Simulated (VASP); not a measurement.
# Pb (P6/mmm) in VASP: a series of runs, part 2 of 2

VASP 6.6.1.

### Step 4. Relaxation of cell and atoms, BLYP

This run uses another cell than the first one, of 30.33 Å³/atom.

The input, INCAR:

```
SYSTEM = Pb
  PREC = Accurate
  ENCUT = 600
  EDIFF = 1E-7
  ISMEAR = -1
  SIGMA = 0.1
  LREAL = .FALSE.
  LASPH = .TRUE.
  NELM = 80
  ALGO = Normal
  ISIF = 3
  LWAVE = .FALSE.
  LCHARG = .FALSE.
  GGA = B5
  ALDAX = 1.0
  AGGAX = 1.0
  AGGAC = 1.0
  ALDAC = 0.0
  IBRION = 2
  NSW = 80
  EDIFFG = -0.01
```

The input, KPOINTS:

```
Automatic mesh
0
G
  7 7 9
  0 0 0
```

The input, POSCAR:

```
Pb
1.0
    5.5548514655      0.0000000000      0.0000000000
   -2.7774257328      4.8106424834      0.0000000000
    0.0000000000      0.0000000000      3.4051239484
Pb
3
Direct
    0.0000000000      0.0000000000      0.0000000000
    0.3333333333      0.6666666667      0.5000000000
    0.6666666667      0.3333333333      0.5000000000
```

Potentials or basis: VASP PAW PBE potentials, release 64 (Pb_d).

Command:

```bash
$ cat potpaw_PBE.64/Pb_d/POTCAR > POTCAR
$ mpirun -np 1 vasp_std > vasp.out
```

OUTCAR:

```text
SYSTEM = Pb
   PREC = Accurate
   ENCUT = 600
   EDIFF = 1E-7
   ISMEAR = -1
   LREAL = .FALSE.
   LASPH = .TRUE.
   NELM = 80
   ISIF = 3
   GGA = B5
   IBRION = 2
   NSW = 80
   EDIFFG = -0.01

 ion  position               nearest neighbor table
   1  0.000  0.000  0.000-   2 3.63   3 3.63   2 3.63   3 3.63   3 3.63   3 3.63   2 3.63   2 3.63
                             3 3.63   3 3.63   2 3.63   2 3.63
   2  0.333  0.667  0.500-   3 3.21   3 3.21   3 3.21   1 3.63   1 3.63   1 3.63   1 3.63   1 3.63
                             1 3.63
   3  0.667  0.333  0.500-   2 3.21   2 3.21   2 3.21   1 3.63   1 3.63   1 3.63   1 3.63   1 3.63
                             1 3.63

  LATTYP: Found a hexagonal cell.
 ALAT       =     5.5548514655
 C/A-ratio  =     0.6130000000

  Lattice vectors:

 A1 = (   5.5548514655,   0.0000000000,   0.0000000000)
 A2 = (  -2.7774257328,   4.8106424834,   0.0000000000)
 A3 = (   0.0000000000,   0.0000000000,   3.4051239484)

Analysis of symmetry for initial positions (statically):
=====================================================================
 Subroutine PRICEL returns:
 Original cell was already a primitive cell.

 Routine SETGRP: Setting up the symmetry group for a
 hexagonal supercell.

 Subroutine GETGRP returns: Found 24 space group operations
 (whereof 24 operations were pure point group operations)
 out of a pool of 24 trial point group operations.

The static configuration has the point symmetry D_6h.

Analysis of symmetry for dynamics (positions and initial velocities):
=====================================================================
 Subroutine PRICEL returns:
 Original cell was already a primitive cell.

 Routine SETGRP: Setting up the symmetry group for a
 hexagonal supercell.

 Subroutine GETGRP returns: Found 24 space group operations
 (whereof 24 operations were pure point group operations)
 out of a pool of 24 trial point group operations.

The dynamic configuration has the point symmetry D_6h.

 Subroutine INISYM returns: Found 24 space group operations
 (whereof 24 operations are pure point group operations),
 and found     1 'primitive' translations

----------------------------------------------------------------------------------------

                                     Primitive cell

  volume of cell :      90.9931

  direct lattice vectors                    reciprocal lattice vectors
     5.554851465  0.000000000  0.000000000     0.180022815  0.103936221  0.000000000
    -2.777425733  4.810642483  0.000000000     0.000000000  0.207872442  0.000000000
     0.000000000  0.000000000  3.405123948     0.000000000  0.000000000  0.293675066

  length of vectors
     5.554851465  5.554851466  3.405123948     0.207872442  0.207872442  0.293675066

  position of ions in fractional coordinates (direct lattice)
     0.000000000  0.000000000  0.000000000
     0.333333333  0.666666667  0.500000000
     0.666666667  0.333333333  0.500000000

  ion indices of the primitive-cell ions
   primitive index   ion index
                 1           1
                 2           2
                 3           3

----------------------------------------------------------------------------------------
[... 51 lines left out ...]
 [... further k-points ...]
   k-points           NKPTS =     40   k-points in BZ     NKDIM =     40   number of bands    NBANDS=     25
   number of dos      NEDOS =    301   number of ions     NIONS =      3
   total plane-waves  NPLWV =  64512
   dimension x,y,z NGX =    48 NGY =   48 NGZ =   28
   dimension x,y,z NGXF=    96 NGYF=   96 NGZF=   56
   ions per type =               3
   NGX,Y,Z   is equivalent  to a cutoff of  14.37, 14.37, 13.67 a.u.
   NGXF,Y,Z  is equivalent  to a cutoff of  28.73, 28.73, 27.34 a.u.
 SYSTEM =  Pb
   PREC   = accura    normal or accurate (medium, high low for compatibility)
   ISTART =      0    job   : 0-new  1-cont  2-samecut
   ICHARG =      2    charge: 1-file 2-atom 10-const
   ISPIN  =      1    spin polarized calculation?
   LNONCOLLINEAR =      F non collinear calculations
   LSORBIT =      F    spin-orbit coupling
   LASPH  =      T    aspherical Exc in radial PAW
   ENCUT  =  600.0 eV  44.10 Ry    6.64 a.u.  11.09 11.09  6.80*2*pi/ulx,y,z
   NELM   =     80;   NELMIN=  2; NELMDL= -5     # of ELM steps
   EDIFF  = 0.1E-06   stopping-criterion for ELM
   LREAL  =      F    real-space projection
   EDIFFG = -.1E-01   stopping-criterion for IOM
   NSW    =     80    number of steps for IOM
   IBRION =      2    ionic relax: 0-MD 1-quasi-New 2-CG
   NFREE  =      1    steps in history (QN), initial steepest desc. (CG)
   ISIF   =      3    stress and relaxation
   ISYM   =      2    0-nonsym 1-usesym 2-fastsym
   POTIM  = 0.5000    time-step for ionic-motion
   TEBEG  =    0.0;   TEEND  =   0.0 temperature during run
   PSTRESS=    0.0 pullay stress
   NELECT =      42.0000    total number of electrons
   NUPDOWN=      -1.0000    fix difference up-down
   EMIN   =  10.00;   EMAX   =-10.00  energy-range for DOS
   EFERMI =   0.00;   METHOD = LEGACY
   ISMEAR =    -1;   SIGMA  =   0.10  broadening in eV -4-tet -1-fermi 0-gaus
   EFERMI_NEDOS =   21; number of points for ismear=-14 and -15
   IALGO  =     38    algorithm
   IMIX   =      4    mixing-type and parameters
     AMIX     =   0.40;   BMIX     =  1.00
     AMIX_MAG =   1.60;   BMIX_MAG =  1.00
  volume/ion in A,a.u.               =      30.33       204.68
  Fermi-wavevector in a.u.,A,eV,Ry     =   1.265188  2.390859 21.778859  1.600701
  Thomas-Fermi vector in A             =   2.398454
   LORBIT       =      0    0 simple, 1 ext, 2 COOP (PROOUT), +10 PAW based schemes
   GGA     = B5    functional components
   LHFCALC =     F    Hartree Fock is set to
   AEXX    =    0.0000 exact exchange contribution
   IVDW    =     0    specifies the selected vdW correction
   LEPSILON=     F    determine dielectric tensor
   LRPA    =     F    only Hartree local field effects (RPA)
 conjugate gradient relaxation of ions
 non-spin polarized calculation
  energy-cutoff  :      600.00
  volume of cell :       90.99
 maximum number of plane-waves:      3068
 NGX is ok and might be reduce to    48

--------------------------------------- Ionic step        1  -------------------------------------------

 number of electron      41.9999999 magnetization

 Free energy of the ion-electron system (eV)
  ---------------------------------------------------
  ext. energy  EPLUGINS =         0.00000000
  ---------------------------------------------------
  free energy    TOTEN  =        -8.23511879 eV

  energy without entropy =       -8.17811577  energy(sigma->0) =       -8.20661728

------------------------ aborting loop because EDIFF is reached ----------------------------------------

  FORCE on cell =-STRESS in cart. coord.  units (eV):
  Direction    XX          YY          ZZ          XY          YZ          ZX
  --------------------------------------------------------------------------------------
  -------------------------------------------------------------------------------------
  Total        3.8575806      3.8575806      3.3312311     -0.0000000     -0.0000000      0.0000000
  in kB       67.9230420     67.9230420     58.6552487     -0.0000000     -0.0000000      0.0000000
  external PRESSURE =      64.8337776 kB  Pullay stress =       0.0000000 kB
[... 209 lines left out ...]
--------------------------------------- Ionic step        7  -------------------------------------------

 number of electron      41.9999996 magnetization

 Free energy of the ion-electron system (eV)
  ---------------------------------------------------
  ext. energy  EPLUGINS =         0.00000000
  ---------------------------------------------------
  free energy    TOTEN  =        -8.49538200 eV

  energy without entropy =       -8.42192298  energy(sigma->0) =       -8.45865249

 E-fermi :   6.0982     XC(G=0):  -8.9032

 val. band max:        6.0541722609   @ k =   0.2857   0.2857   0.1111
 cond. band min:       6.0988904857   @ k =   0.4286   0.1429   0.1111
 fundamental gap:      0.0447182248
 Fermi energy:         6.0982228936

 k-point     1 :       0.0000    0.0000    0.0000
  band No.  band energies     occupation
      1     -11.0227      2.00000
      2     -10.8947      2.00000
      3     -10.8947      2.00000
      4     -10.8691      2.00000
      5     -10.8441      2.00000
      6     -10.8441      2.00000
[... 661 lines left out ...]
     24       8.1370      0.00000
     25       9.9667      0.00000

 [... further k-points ...]

------------------------ aborting loop because EDIFF is reached ----------------------------------------

  FORCE on cell =-STRESS in cart. coord.  units (eV):
  Direction    XX          YY          ZZ          XY          YZ          ZX
  --------------------------------------------------------------------------------------
  -------------------------------------------------------------------------------------
  Total       -0.0175009     -0.0175009     -0.0113158      0.0000000     -0.0000000      0.0000000
  in kB       -0.2652536     -0.2652536     -0.1715082      0.0000000     -0.0000000      0.0000000
  external PRESSURE =      -0.2340052 kB  Pullay stress =       0.0000000 kB
[... 18 lines left out ...]
  FREE ENERGIE OF THE ION-ELECTRON SYSTEM (eV)
  ---------------------------------------------------
  free  energy   TOTEN  =        -8.4953819980 eV

  energy  without entropy=       -8.4219229784  energy(sigma->0) =       -8.45865249

 reached required accuracy - stopping structural energy minimisation
```

It took 5.7 min on 1 thread of Intel Xeon 6975P-C (Granite Rapids), shared host; peak memory 0.29 GiB.

Results:

```
Free energy                           : -8.4954 eV
Relaxed volume                        : 35.24 Å³/atom
Relaxed cell                          : a = 5.900 Å, b = 5.900 Å, c = 3.506 Å, α = 90.00°, β = 90.00°, γ = 120.00°
Space group after relaxing (to 0.1 Å) : P6/mmm (No. 191)
Energy gained by relaxing             : 86.8 meV/atom
Ionic steps                           : 7
Pressure after relaxing               : 0.0 GPa
Band gap on the k mesh                : zero (bands 21 and 22 overlap by 3.13 eV)
```

Step by step:
```csv
step,energy change (eV),largest force (eV/Å),pressure (GPa),volume (Å³)
1,0.0000,0.0000,6.48,90.99
2,-0.2526,0.0000,-0.69,108.13
3,-0.2579,0.0000,0.02,105.52
4,-0.2579,0.0000,-0.07,105.82
5,-0.2587,0.0000,-0.07,105.80
6,-0.2602,0.0000,-0.04,105.73
7,-0.2603,0.0000,-0.02,105.71
```

Final structure:
```
Pb
1.0
     5.90045    0.00000    0.00000
    -2.95022    5.10994    0.00000
     0.00000    0.00000    3.50598
Pb
3
Direct
  0.00000 0.00000 0.00000
  0.33333 0.66667 0.50000
  0.66667 0.33333 0.50000
```

Caveat: the volume moved by over 15 % at a fixed basis, so the end points are rough; the PAW data sets were made with another functional, which shifts forces and pressure a little; spin-orbit coupling is left out, which moves the levels of the heavy elements.

### Step 5. The runs side by side

```tsv
task	cell	k mesh	cutoff (eV)	gap on the mesh (eV)	pressure (GPa)
single point	a = 6.119, b = 6.119, c = 3.640 Å, angles 90.0, 90.0, 120.0°, 3 atoms	7 × 7 × 10	520	none	-2.6
single point	a = 5.893, b = 5.893, c = 3.505 Å, angles 90.0, 90.0, 120.0°, 3 atoms	8 × 8 × 12	520	none	-0.1
relaxation of cell and atoms	relaxed from a = 5.555, b = 5.555, c = 3.405 Å, angles 90.0, 90.0, 120.0°, 3 atoms	7 × 7 × 9	600	none	0.0
```

Alike in all rows: level BLYP; potentials or basis VASP PAW PBE potentials, release 64 (Pb_d); no spin polarisation; smearing fermi-dirac 0.1 eV.

Caveats: the PAW data sets were made with another functional, which shifts forces and pressure a little; spin-orbit coupling is left out, which moves the levels of the heavy elements; the volume moved by over 15 % at a fixed basis, so the end points are rough (at least some runs).

Absolute energies hang on the potentials; compare differences alone.

The gap in the log of VASP goes by the Fermi energy; the results here count the filled bands.